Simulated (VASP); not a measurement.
# Ir (Fm-3m) in VASP: settings compared, part 2 of 2

VASP 6.6.1. Earlier steps stand in the parts before.

### 3 Single point, r2SCAN

This run uses another cell than the first one, of 14.21 Å³/atom.

Contents of POSCAR:

```
Ir
1.0
    0.0000000000      1.9224361438      1.9224361438
    1.9224361438      0.0000000000      1.9224361438
    1.9224361438      1.9224361438      0.0000000000
Ir
1
Direct
    0.0000000000      0.0000000000      0.0000000000
```

Contents of INCAR.step1:

```
SYSTEM = Ir
ALGO = Normal
EDIFF = 1E-5
ENCUT = 550
GGA = PE
GGA_COMPAT = .False.
ISMEAR = -1
LASPH = .True.
LCHARG = .False.
LREAL = .False.
LWAVE = .True.
NBANDS = 10
NELM = 120
PREC = Accurate
SIGMA = 0.05
```

Contents of INCAR.step2:

```
SYSTEM = Ir
ALGO = Normal
EDIFF = 1E-6
ENCUT = 550
GGA_COMPAT = .False.
ISIF = 2
ISMEAR = -1
ISTART = 1
LASPH = .True.
LCHARG = .False.
LMIXTAU = .True.
LREAL = .False.
LWAVE = .False.
METAGGA = R2SCAN
NBANDS = 10
NELM = 120
PREC = Accurate
SIGMA = 0.05
```

Contents of KPOINTS:

```
k-points
0
Gamma
  17 17 17
  0 0 0
```

Potentials or basis: VASP PAW PBE potentials, release 64 (Ir).

Command:

```sh
$ cat potpaw_PBE.64/Ir/POTCAR > POTCAR
$ cp INCAR.step1 INCAR
$ mpirun -np 1 vasp_std > vasp.out
$ cp INCAR.step2 INCAR
$ mpirun -np 1 vasp_std > vasp.out
```

OUTCAR:

```text
SYSTEM = Ir
   EDIFF = 1E-6
   ENCUT = 550
   ISIF = 2
   ISMEAR = -1
   ISTART = 1
   LASPH = .True.
   LREAL = .False.
   METAGGA = R2SCAN
   NELM = 120
   PREC = Accurate

 ion  position               nearest neighbor table
   1  0.000  0.000  0.000-

  LATTYP: Found a face centered cubic cell.
 ALAT       =     3.8448722876

  Lattice vectors:

 A1 = (   0.0000000000,   1.9224361438,   1.9224361438)
 A2 = (   1.9224361438,   0.0000000000,   1.9224361438)
 A3 = (   1.9224361438,   1.9224361438,   0.0000000000)

Analysis of symmetry for initial positions (statically):
=====================================================================
 Subroutine PRICEL returns:
 Original cell was already a primitive cell.

 Routine SETGRP: Setting up the symmetry group for a
 face centered cubic supercell.

 Subroutine GETGRP returns: Found 48 space group operations
 (whereof 48 operations were pure point group operations)
 out of a pool of 48 trial point group operations.

The static configuration has the point symmetry O_h .

Analysis of symmetry for dynamics (positions and initial velocities):
=====================================================================
 Subroutine PRICEL returns:
 Original cell was already a primitive cell.

 Routine SETGRP: Setting up the symmetry group for a
 face centered cubic supercell.

 Subroutine GETGRP returns: Found 48 space group operations
 (whereof 48 operations were pure point group operations)
 out of a pool of 48 trial point group operations.

The dynamic configuration has the point symmetry O_h .

 Subroutine INISYM returns: Found 48 space group operations
 (whereof 48 operations are pure point group operations),
 and found     1 'primitive' translations

----------------------------------------------------------------------------------------

                                     Primitive cell
[... 112 lines left out ...]
  Thomas-Fermi vector in A             =   2.528332
   LORBIT       =      0    0 simple, 1 ext, 2 COOP (PROOUT), +10 PAW based schemes
   METAGGA = R2SCAN    functional components
   LHFCALC =     F    Hartree Fock is set to
   AEXX    =    0.0000 exact exchange contribution
   IVDW    =     0    specifies the selected vdW correction
   LEPSILON=     F    determine dielectric tensor
   LRPA    =     F    only Hartree local field effects (RPA)
 non-spin polarized calculation
  energy-cutoff  :      550.00
  volume of cell :       14.21
 maximum number of plane-waves:       431
 NGX is ok and might be reduce to    24

 number of electron       9.0000000 magnetization

 Free energy of the ion-electron system (eV)
  ---------------------------------------------------
  ext. energy  EPLUGINS =         0.00000000
  ---------------------------------------------------
  free energy    TOTEN  =       -52.36982046 eV

  energy without entropy =      -52.36293493  energy(sigma->0) =      -52.36637770

 E-fermi :  10.0043     XC(G=0): -15.2989

 val. band max:        9.9971100757   @ k =   0.2941   0.2353   0.0000
 cond. band min:      10.0056530537   @ k =  -0.2353   0.3529   0.1176
 fundamental gap:      0.0085429780
 Fermi energy:        10.0042581109

 k-point     1 :       0.0000    0.0000    0.0000
  band No.  band energies     occupation
      1      -1.3807      2.00000
      2       6.1246      2.00000
      3       6.1246      2.00000
      4       6.1246      2.00000
      5       8.8170      2.00000
      6       8.8170      2.00000
      7      25.2131      0.00000
      8      31.0492      0.00000
      9      31.0492      0.00000
     10      31.0492      0.00000
[... 287 lines left out ...]
 k-point    24 :      -0.1176    0.0588    0.0000
  band No.  band energies     occupation
      1      -0.4117      2.00000
      2       5.6315      2.00000
      3       6.4993      2.00000
      4       6.5296      2.00000
      5       8.3753      2.00000
      6       8.9084      2.00000
      7      26.7542      0.00000
      8      28.0466      0.00000
      9      31.6104      0.00000
     10      33.0970      0.00000

 [... further k-points ...]

------------------------ aborting loop because EDIFF is reached ----------------------------------------

  FORCE on cell =-STRESS in cart. coord.  units (eV):
  Direction    XX          YY          ZZ          XY          YZ          ZX
  --------------------------------------------------------------------------------------
  -------------------------------------------------------------------------------------
  Total        0.2047348      0.2047348      0.2047348     -0.0000000     -0.0000000     -0.0000000
  in kB       23.0842901     23.0842901     23.0842901     -0.0000000     -0.0000000     -0.0000000
  external PRESSURE =      23.0842901 kB  Pullay stress =       0.0000000 kB

 VOLUME and BASIS-vectors are now :
 -----------------------------------------------------------------------------
  energy-cutoff  :      550.00
  volume of cell :       14.21
      direct lattice vectors                 reciprocal lattice vectors
     0.000000000  1.922436144  1.922436144    -0.260086662  0.260086662  0.260086662
     1.922436144  0.000000000  1.922436144     0.260086662 -0.260086662  0.260086662
     1.922436144  1.922436144  0.000000000     0.260086662  0.260086662 -0.260086662

 POSITION                                       TOTAL-FORCE (eV/Angst)
 -----------------------------------------------------------------------------------
      0.00000      0.00000      0.00000         0.000000     -0.000000      0.000000
 -----------------------------------------------------------------------------------
    total drift:                               -0.000000      0.000000      0.000000

  FREE ENERGIE OF THE ION-ELECTRON SYSTEM (eV)
  ---------------------------------------------------
  free  energy   TOTEN  =       -52.3698204577 eV

  energy  without entropy=      -52.3629349341  energy(sigma->0) =      -52.36637770
```

OUTCAR.step1:

```text
SYSTEM = Ir
   EDIFF = 1E-5
   ENCUT = 550
   GGA = PE
   ISMEAR = -1
   LASPH = .True.
   LREAL = .False.
[... 528 lines left out ...]
 -----------------------------------------------------------------------------------
      0.00000      0.00000      0.00000         0.000000      0.000000      0.000000
 -----------------------------------------------------------------------------------
    total drift:                               -0.000000      0.000000     -0.000000

  FREE ENERGIE OF THE ION-ELECTRON SYSTEM (eV)
  ---------------------------------------------------
  free  energy   TOTEN  =        -8.8471559589 eV

  energy  without entropy=       -8.8399855523  energy(sigma->0) =       -8.84357076
```

Wall time 66 s (1 thread of Intel Xeon (Emerald Rapids), shared host); peak memory 0.17 GiB.

Results:

- Free energy: -52.3698 eV
- Pressure: 2.3 GPa
- Band gap on the k mesh: zero (an odd number of electrons rules out a gap without spin polarisation)

Caveat: the PAW data sets were made with another functional, which shifts forces and pressure a little; spin-orbit coupling is left out, which moves the levels of the heavy elements.

The gap in the log of VASP goes by the Fermi energy; the results here count the filled bands.